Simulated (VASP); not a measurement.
# BN (P6_3mc) in VASP: single point with PBE

Aim: the single point of BN with PBE.

Program: VASP 6.6.1. These are calculated values, not measurements. Logs are shortened: lines on timing, memory, paths and dates and some standing lists are left out, and cuts for length are marked.

### Step 1. The cell of the first run

The structure is hexagonal, space group P6_3mc (No. 186). Conventional cell: a = 2.554 Å, b = 2.554 Å, c = 4.225 Å, α = 90.00°, β = 90.00°, γ = 120.00°. Within 2.1 Å of B (site symmetry 3m) lie 4 N at 1.57 to 1.58 Å. Within 2.1 Å of N (site symmetry 3m) lie 4 B at 1.57 to 1.58 Å.

### Step 2. Single point, PBE

INCAR reads:

```
PREC     = Accurate       # precision mode
ENCUT    = 600            # plane-wave cutoff, eV
EDIFF    = 1E-6           # SCF threshold, eV
ISMEAR   = 0              # smearing method
SIGMA    = 0.01           # smearing width, eV
LREAL    = False          # projectors in reciprocal space
LASPH    = True           # aspherical terms in the spheres
NELM     = 120            # most SCF steps
ALGO     = Normal         # electronic algorithm
ISIF     = 2              # what is computed and relaxed
LWAVE    = False          # write WAVECAR
LCHARG   = False          # write CHGCAR
GGA      = PE             # functional
NBANDS   = 16             # bands
GGA_COMPAT= False
```

KPOINTS reads:

```
regular mesh
0
Gamma
  8 8 5
```

POSCAR reads:

```
BN
1.0
    2.5544987267      0.0000000000      0.0000000000
   -1.2772493634      2.2122607913      0.0000000000
    0.0000000000      0.0000000000      4.2245082245
B N
2 2
Direct
    0.6666666667      0.3333333333      0.0001871823
    0.3333333333      0.6666666667      0.5001871823
    0.6666666667      0.3333333333      0.3748128177
    0.3333333333      0.6666666667      0.8748128177
```

Potentials or basis: VASP PAW PBE potentials, release 64 (B, N).

Launch:

```console
> cat potpaw_PBE.64/B/POTCAR potpaw_PBE.64/N/POTCAR > POTCAR
> mpirun -np 1 vasp_std > vasp.out
```

OUTCAR:

```text
PREC = Accurate
   ENCUT = 600
   EDIFF = 1E-6
   ISMEAR = 0
   LREAL = False
   LASPH = True
   NELM = 120
   ISIF = 2
   GGA = PE

 ion  position               nearest neighbor table
   1  0.667  0.333  0.000-   4 1.57   4 1.57   4 1.57   3 1.58
   2  0.333  0.667  0.500-   3 1.57   3 1.57   3 1.57   4 1.58
   3  0.667  0.333  0.375-   2 1.57   2 1.57   2 1.57   1 1.58
   4  0.333  0.667  0.875-   1 1.57   1 1.57   1 1.57   2 1.58

  LATTYP: Found a hexagonal cell.
 ALAT       =     2.5544987267
 C/A-ratio  =     1.6537523313

  Lattice vectors:

 A1 = (   2.5544987267,   0.0000000000,   0.0000000000)
 A2 = (  -1.2772493634,   2.2122607913,   0.0000000000)
 A3 = (   0.0000000000,   0.0000000000,   4.2245082245)

Analysis of symmetry for initial positions (statically):
=====================================================================
 Subroutine PRICEL returns:
 Original cell was already a primitive cell.

 Routine SETGRP: Setting up the symmetry group for a
 hexagonal supercell.

 Subroutine GETGRP returns: Found 12 space group operations
 (whereof  6 operations were pure point group operations)
 out of a pool of 24 trial point group operations.

The static configuration has the point symmetry C_3v.
 The point group associated with its full space group is C_6v.

Analysis of symmetry for dynamics (positions and initial velocities):
=====================================================================
 Subroutine PRICEL returns:
 Original cell was already a primitive cell.

 Routine SETGRP: Setting up the symmetry group for a
 hexagonal supercell.

 Subroutine GETGRP returns: Found 12 space group operations
 (whereof  6 operations were pure point group operations)
 out of a pool of 24 trial point group operations.

The dynamic configuration has the point symmetry C_3v.
 The point group associated with its full space group is C_6v.

 Subroutine INISYM returns: Found 12 space group operations
 (whereof  6 operations are pure point group operations),
 and found     1 'primitive' translations

----------------------------------------------------------------------------------------

                                     Primitive cell

  volume of cell :      23.8736

  direct lattice vectors                    reciprocal lattice vectors
     2.554498727  0.000000000  0.000000000     0.391466235  0.226013136  0.000000000
    -1.277249363  2.212260791  0.000000000     0.000000000  0.452026273  0.000000000
     0.000000000  0.000000000  4.224508225     0.000000000  0.000000000  0.236713943

  length of vectors
     2.554498727  2.554498727  4.224508225     0.452026273  0.452026273  0.236713943

  position of ions in fractional coordinates (direct lattice)
     0.666666667  0.333333333  0.000187182
     0.333333333  0.666666667  0.500187182
     0.666666667  0.333333333  0.374812818
     0.333333333  0.666666667  0.874812818

  ion indices of the primitive-cell ions
   primitive index   ion index
                 1           1
                 2           2
                 3           3
                 4           4

----------------------------------------------------------------------------------------

 KPOINTS: regular mesh

Automatic generation of k-mesh.
 Grid dimensions read from file:
 generate k-points for:    8    8    5

 Generating k-lattice:

  Cartesian coordinates                     Fractional coordinates (reciprocal lattice)
     0.048933279  0.028251642  0.000000000     0.125000000  0.000000000  0.000000000
     0.000000000  0.056503284  0.000000000     0.000000000  0.125000000  0.000000000
     0.000000000  0.000000000  0.047342789     0.000000000  0.000000000  0.200000000

  Length of vectors
     0.056503284  0.056503284  0.047342789

  Shift w.r.t. Gamma in fractional coordinates (k-lattice)
     0.000000000  0.000000000  0.000000000

 Subroutine IBZKPT returns following result:
 ===========================================

 Found     30 irreducible k-points:

 Following reciprocal coordinates:
            Coordinates               Weight
  0.000000  0.000000  0.000000      1.000000
  0.125000  0.000000  0.000000      6.000000
  0.250000  0.000000  0.000000      6.000000
  0.375000 -0.000000  0.000000      6.000000
  0.500000  0.000000  0.000000      3.000000
  0.125000  0.125000  0.000000      6.000000
[... 16 lines left out ...]
  0.250000  0.000000  0.400000     12.000000
  0.375000 -0.000000  0.400000     12.000000
 [... further k-points ...]
   k-points           NKPTS =     30   k-points in BZ     NKDIM =     30   number of bands    NBANDS=     16
   number of dos      NEDOS =    301   number of ions     NIONS =      4
   total plane-waves  NPLWV =  14400
   dimension x,y,z NGX =    20 NGY =   20 NGZ =   36
   dimension x,y,z NGXF=    40 NGYF=   40 NGZF=   72
   ions per type =               2   2
   NGX,Y,Z   is equivalent  to a cutoff of  13.02, 13.02, 14.17 a.u.
   NGXF,Y,Z  is equivalent  to a cutoff of  26.03, 26.03, 28.33 a.u.
 SYSTEM =  unknown system
   PREC   = accura    normal or accurate (medium, high low for compatibility)
   ISTART =      0    job   : 0-new  1-cont  2-samecut
   ICHARG =      2    charge: 1-file 2-atom 10-const
   ISPIN  =      1    spin polarized calculation?
   LNONCOLLINEAR =      F non collinear calculations
   LSORBIT =      F    spin-orbit coupling
   LASPH  =      T    aspherical Exc in radial PAW
   ENCUT  =  600.0 eV  44.10 Ry    6.64 a.u.   5.10  5.10  8.44*2*pi/ulx,y,z
   NELM   =    120;   NELMIN=  2; NELMDL= -5     # of ELM steps
   EDIFF  = 0.1E-05   stopping-criterion for ELM
   LREAL  =      F    real-space projection
   EDIFFG = 0.1E-04   stopping-criterion for IOM
   NSW    =      0    number of steps for IOM
   IBRION =     -1    ionic relax: 0-MD 1-quasi-New 2-CG
   NFREE  =      0    steps in history (QN), initial steepest desc. (CG)
   ISIF   =      2    stress and relaxation
   ISYM   =      2    0-nonsym 1-usesym 2-fastsym
   POTIM  = 0.5000    time-step for ionic-motion
   TEBEG  =    0.0;   TEEND  =   0.0 temperature during run
   PSTRESS=    0.0 pullay stress
   NELECT =      16.0000    total number of electrons
   NUPDOWN=      -1.0000    fix difference up-down
   EMIN   =  10.00;   EMAX   =-10.00  energy-range for DOS
   EFERMI =   0.00;   METHOD = LEGACY
   ISMEAR =     0;   SIGMA  =   0.01  broadening in eV -4-tet -1-fermi 0-gaus
   EFERMI_NEDOS =   21; number of points for ismear=-14 and -15
   IALGO  =     38    algorithm
   IMIX   =      4    mixing-type and parameters
     AMIX     =   0.40;   BMIX     =  1.00
     AMIX_MAG =   1.60;   BMIX_MAG =  1.00
  volume/ion in A,a.u.               =       5.97        40.28
  Fermi-wavevector in a.u.,A,eV,Ry     =   1.432657  2.707328 27.926024  2.052505
  Thomas-Fermi vector in A             =   2.552260
   LORBIT       =      0    0 simple, 1 ext, 2 COOP (PROOUT), +10 PAW based schemes
   GGA     = PE    functional components
   LHFCALC =     F    Hartree Fock is set to
   AEXX    =    0.0000 exact exchange contribution
   IVDW    =     0    specifies the selected vdW correction
   LEPSILON=     F    determine dielectric tensor
   LRPA    =     F    only Hartree local field effects (RPA)
 non-spin polarized calculation
 Gauss-broadening in eV      SIGMA  =   0.01
  energy-cutoff  :      600.00
  volume of cell :       23.87
 maximum number of plane-waves:       807
   NGX = 11   NGY = 11   NGZ = 17

 number of electron      16.0000003 magnetization

 Free energy of the ion-electron system (eV)
  ---------------------------------------------------
  ext. energy  EPLUGINS =         0.00000000
  ---------------------------------------------------
  free energy    TOTEN  =       -34.83953781 eV

  energy without entropy =      -34.83953781  energy(sigma->0) =      -34.83953781

 E-fermi :   7.5433     XC(G=0): -12.7616

 val. band max:        7.4289679422   @ k =   0.0000   0.0000   0.0000
 cond. band min:      12.9524377730   @ k =   0.3750   0.2500   0.0000
 fundamental gap:      5.5234698308
 Fermi energy:         7.5432849723

 k-point     1 :       0.0000    0.0000    0.0000
  band No.  band energies     occupation
      1     -12.8573      2.00000
      2      -8.7502      2.00000
      3      -3.3906      2.00000
      4       5.3260      2.00000
      5       5.3260      2.00000
      6       7.1678      2.00000
[... 8 lines left out ...]
     15      19.2535      0.00000
     16      23.5183      0.00000

 k-point     2 :       0.1250    0.0000    0.0000
  band No.  band energies     occupation
      1     -12.5212      2.00000
      2      -8.4958      2.00000
      3      -3.0573      2.00000
      4       3.8874      2.00000
      5       4.7453      2.00000
      6       6.2252      2.00000
[... 8 lines left out ...]
     15      20.1897      0.00000
     16      23.0112      0.00000

 k-point     3 :       0.2500    0.0000    0.0000
  band No.  band energies     occupation
      1     -11.5402      2.00000
      2      -7.8286      2.00000
      3      -2.0905      2.00000
      4       1.0301      2.00000
      5       3.6549      2.00000
      6       3.6927      2.00000
[... 8 lines left out ...]
     15      22.2876      0.00000
     16      22.7225      0.00000

 k-point     4 :       0.3750   -0.0000    0.0000
  band No.  band energies     occupation
      1     -10.0445      2.00000
      2      -7.2443      2.00000
      3      -1.3724      2.00000
      4      -0.6424      2.00000
      5       1.1572      2.00000
      6       2.8036      2.00000
[... 8 lines left out ...]
     15      23.1318      0.00000
     16      24.2822      0.00000
[... 324 lines left out ...]
 k-point    22 :       0.1250    0.0000    0.4000
  band No.  band energies     occupation
      1     -11.5961      2.00000
      2     -10.5089      2.00000
      3       0.4872      2.00000
      4       3.2079      2.00000
      5       4.6320      2.00000
      6       5.4237      2.00000
[... 8 lines left out ...]
     15      20.3452      0.00000
     16      21.6451      0.00000

 k-point    23 :       0.2500    0.0000    0.4000
  band No.  band energies     occupation
      1     -10.6561      2.00000
      2      -9.6320      2.00000
      3       0.4360      2.00000
      4       1.8004      2.00000
      5       2.5695      2.00000
      6       4.3030      2.00000
[... 8 lines left out ...]
     15      21.6532      0.00000
     16      22.3943      0.00000

 k-point    24 :       0.3750   -0.0000    0.4000
  band No.  band energies     occupation
      1      -9.2790      2.00000
      2      -8.4475      2.00000
      3      -1.5631      2.00000
      4      -0.7348      2.00000
      5       2.7329      2.00000
      6       3.5930      2.00000
[... 8 lines left out ...]
     15      22.6210      0.00000
     16      23.8307      0.00000

 [... further k-points ...]

------------------------ aborting loop because EDIFF is reached ----------------------------------------

  FORCE on cell =-STRESS in cart. coord.  units (eV):
  Direction    XX          YY          ZZ          XY          YZ          ZX
  --------------------------------------------------------------------------------------
  -------------------------------------------------------------------------------------
  Total       -0.0014864     -0.0014864     -0.0081090      0.0000000      0.0000000      0.0000000
  in kB       -0.0997526     -0.0997526     -0.5442019      0.0000000      0.0000000      0.0000000
  external PRESSURE =      -0.2479023 kB  Pullay stress =       0.0000000 kB

 VOLUME and BASIS-vectors are now :
 -----------------------------------------------------------------------------
  energy-cutoff  :      600.00
  volume of cell :       23.87
      direct lattice vectors                 reciprocal lattice vectors
     2.554498727  0.000000000  0.000000000     0.391466235  0.226013136  0.000000000
    -1.277249363  2.212260791  0.000000000     0.000000000  0.452026273  0.000000000
     0.000000000  0.000000000  4.224508225     0.000000000  0.000000000  0.236713943

 POSITION                                       TOTAL-FORCE (eV/Angst)
 -----------------------------------------------------------------------------------
      1.27725      0.73742      0.00079        -0.000000      0.000000      0.002075
     -0.00000      1.47484      2.11304        -0.000000     -0.000000      0.002075
      1.27725      0.73742      1.58340         0.000000     -0.000000     -0.002075
     -0.00000      1.47484      3.69565        -0.000000      0.000000     -0.002075
 -----------------------------------------------------------------------------------
    total drift:                               -0.000000     -0.000000     -0.000221

  FREE ENERGIE OF THE ION-ELECTRON SYSTEM (eV)
  ---------------------------------------------------
  free  energy   TOTEN  =       -34.8395378110 eV

  energy  without entropy=      -34.8395378110  energy(sigma->0) =      -34.83953781
```

It took 13 s on 1 thread of Intel Xeon 8481C, shared host; peak memory 0.14 GiB.

Results:

```
Free energy            : -34.8395 eV
Pressure               : 0.0 GPa
Band gap on the k mesh : 5.52 eV (least direct gap 8.23 eV)
```

Forces in eV/Å, atoms in the order of the input:
```
B    0.000  0.000  0.002
B    0.000  0.000  0.002
N    0.000  0.000 -0.002
N    0.000  0.000 -0.002
```
